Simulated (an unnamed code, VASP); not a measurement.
## Two plane-wave programs on KI2

```xyz
3
Lattice="5.5681 0.0000 0.0000 -2.7841 4.8221 0.0000 0.0000 0.0000 5.3024" Properties=species:S:1:pos:R:3 pbc="T T T"
K     0.0000    0.0000    0.0000
I     0.0000    3.2148    1.4569
I     2.7841    1.6074    3.8455
```

Change from the starting cell: species swapped into the CuTe2 type (P-3m1, No. 164).

Alike in both runs: functional PBE; k mesh 12 × 12 × 10; occupations gaussian, width 0.1 eV; no spin polarisation.

The unnamed code relaxed the structure, and its values are those at the end. VASP's run is a single point on that final structure, the one shown.

|  | VASP | unnamed code |
| --- | --- | --- |
| version | VASP 6.6.1 | unnamed code |
| potentials or method | VASP PAW PBE potentials, release 64 (K_sv, I) | scalar-relativistic, plane waves, PAW |
| plane-wave cutoff (eV) | 520 | 420 |
| valence electrons in the cell | 23 | 43 |

```tsv
	VASP	unnamed code	unnamed code less VASP
gap on the k mesh at the Fermi level (eV)	none	none	-
pressure (GPa)	0.0	0.0	-0.01
```

A gap of «none» marks a metal or a gap that the smearing closes. VASP's potentials hold 23 valence electrons a cell and the unnamed code's 43, so a difference there can come from the potentials and not from the codes.

Spin-orbit coupling is off throughout.

Time and hardware:

|  | unnamed code | VASP |
| --- | --- | --- |
| wall time | 140 s | not given |
| run on | 1 thread | 1 core |
| processor | Arm Neoverse V1 | Intel Xeon 8259CL |
| launch command | `dft run input.yaml --threads 1 --pin off --max-ram 2560MiB --backend cpu --events-out ev --progress --plain --runs-dir out` | `mpirun -np 1 vasp_std > vasp.out` |

Each run was timed once on a shared host, so it is rough. The unnamed code's time covers its whole relaxation, of 4 steps. The unnamed code was a development build.
